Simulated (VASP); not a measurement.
MoS2, 3 atoms in the cell. The structure is trigonal, space group R3m (No. 160). The conventional cell has a = 3.381 Å, b = 3.381 Å, c = 18.157 Å, α = 90.00°, β = 90.00°, γ = 120.00°. Within 3.4 Å of Mo (site symmetry 3m) lie 6 S at 2.51 Å and 6 Mo at 3.38 Å. S (site symmetry 3m) has 3 Mo at 2.51 Å and 10 S at 3.16 to 3.49 Å within 3.5 Å. S (site symmetry 3m) has 3 Mo at 2.51 Å and 10 S at 3.16 to 3.49 Å within 3.5 Å. 

* Program: VASP 6.6.1
* Task: single point
* Functional: PBE
* Dispersion: D3(BJ)
* Potentials or basis: VASP PAW PBE potentials, release 64 (Mo_sv, S)
* Cutoff: 520 eV
* k mesh: 12 × 12 × 12
* Occupations: gaussian, width 0.05 eV
* Spin: no spin polarisation
* Dipole correction: no
* Further INCAR settings: ALGO = Normal; EDIFF = 1e-06; NBANDS = 20

Potentials or basis: VASP PAW PBE potentials, release 64 (Mo_sv, S).

Launch:

```bash
$ cat potpaw_PBE.64/Mo_sv/POTCAR potpaw_PBE.64/S/POTCAR > POTCAR
$ mpirun -np 1 vasp_std > vasp.out
```

Hardware: 1 thread of Intel(R) Xeon(R) 6975P-C (Granite Rapids) (shared host).

Task: How long does it take, and how much memory?

Result: Wall time 3.5 min on 1 thread of Intel(R) Xeon(R) 6975P-C (Granite Rapids), with other jobs on the host, peak memory 0.44 GiB. Counts: scf iterations 14, k points 189.
